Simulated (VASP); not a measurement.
Here is a VASP 6.6.1 calculation.

The input POSCAR:

```
MgCd2S3
1.0
    3.8265591420      0.0000000000      0.0000000000
   -1.9132795710      3.3138974260      0.0000000000
    0.0000000000      0.0000000000      9.3808635501
Mg Cd S
1 2 3
Direct
    0.0000000000      0.0000000000      0.0000000000
    0.3333333333      0.6666666667      0.3288206439
    0.6666666667      0.3333333333      0.6711793561
    0.0000000000      0.0000000000      0.5000000000
    0.6666666667      0.3333333333      0.1558803438
    0.3333333333      0.6666666667      0.8441196562
```

File INCAR.step1:

```
SYSTEM = MgCd2S3
ALGO = Normal
EDIFF = 1E-4
ENCUT = 520
GGA = PE
ISMEAR = 0
LASPH = .True.
LCHARG = .False.
LREAL = .False.
LWAVE = .True.
NBANDS = 31
NELM = 80
PREC = Accurate
SIGMA = 0.02
```

Contents of INCAR.step2:

```
SYSTEM = MgCd2S3
ALGO = Normal
EDIFF = 1E-7
ENCUT = 520
ISIF = 2
ISMEAR = 0
ISTART = 1
LASPH = .True.
LCHARG = .False.
LMIXTAU = .True.
LREAL = .False.
LWAVE = .False.
METAGGA = R2SCAN
NBANDS = 31
NELM = 80
PREC = Accurate
SIGMA = 0.02
```

KPOINTS

```
k-points
0
Gamma
  12 12 4
  0 0 0
```

Potentials or basis: VASP PAW PBE potentials, release 64 (Mg, Cd, S).

Command:

```sh
$ cat potpaw_PBE.64/Mg/POTCAR potpaw_PBE.64/Cd/POTCAR potpaw_PBE.64/S/POTCAR > POTCAR
$ cp INCAR.step1 INCAR
$ mpirun -np 1 vasp_std > vasp.out
$ cp INCAR.step2 INCAR
$ mpirun -np 1 vasp_std > vasp.out
```

Estimate the largest force.

0.009 eV/Å.

What does it give for the pressure?

-1.4 GPa.

Forces in eV/Å, atoms in the order of the input:
```
Mg   0.000  0.000  0.000
Cd   0.000  0.000  0.009
Cd   0.000  0.000 -0.009
S    0.000  0.000  0.000
S    0.000  0.000 -0.004
S    0.000  0.000  0.004
```

Caveat: the PAW data sets were made with another functional, which shifts forces and pressure a little.

Run time: the r2SCAN single point behind this (6 atoms in its input) took 13 min (wall time) on one MPI rank of AMD EPYC 9R45 (Zen 5). The host was shared with other jobs.
